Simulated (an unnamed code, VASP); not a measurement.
**Two plane-wave programs on B9HN9**

```
CELL_PARAMETERS angstrom
7.53000 0.00000 0.00000
-3.76500 6.52117 0.00000
0.00000 0.00000 11.00000
ATOMIC_POSITIONS crystal
B 0.00152 0.00340 0.08707
B 0.00194 0.33736 0.10985
B 0.00153 0.67088 0.08703
B 0.33527 0.00401 0.08857
B 0.33588 0.33775 0.08703
B 0.33588 0.67088 0.08703
B 0.66841 0.00340 0.08707
B 0.66840 0.33775 0.08703
B 0.66860 0.67068 0.08344
N 0.22409 0.11519 0.08871
N 0.22677 0.44976 0.08933
N 0.22409 0.78165 0.08869
N 0.55763 0.11519 0.08871
N 0.55755 0.44856 0.08365
N 0.55755 0.78174 0.08367
N 0.88953 0.11252 0.08942
N 0.88952 0.44976 0.08933
N 0.89072 0.78174 0.08367
H 0.00207 0.33763 0.23522
```

Alike in both runs: functional PBE; dispersion D3(BJ); k mesh 2 × 2 × 1; occupations gaussian, width 0.02 eV; collinear spin.

The unnamed code relaxed the structure, and its values are those at the end. VASP's run is a single point on that final structure, the one shown.

|  | VASP | unnamed code |
| --- | --- | --- |
| version | VASP 6.6.1 | unnamed code |
| potentials or method | VASP PAW PBE potentials, release 64 (B, N, H) | scalar-relativistic, plane waves, PAW |
| plane-wave cutoff (eV) | 520 | 420 |
| valence electrons in the cell | 73 | 73 |

```tsv
	VASP	unnamed code	unnamed code less VASP
rms of the force components (eV/Å)	0.003	0.003	+0.0002
net moment per atom (μB)	0.05	0.05	0.000
size of the moment on the site where the two differ most (μB)	0.10	0.08	-0.025
```

Site moments also hang on the region over which each program counts them.

The k mesh is coarse, so the values compare programs but aren't converged.

How long it took:

- unnamed code: 40 s of wall time on 2 threads of an Intel Xeon Platinum 8559C (Emerald Rapids), started by `dft run input.yaml --threads 2 --pin off --max-ram 5120MiB --backend cpu --events-out ev --progress --plain --runs-dir out`.

Each run was timed once on a shared host, so it is rough. The unnamed code's time covers its whole relaxation, of 6 steps. The unnamed code was a development build.
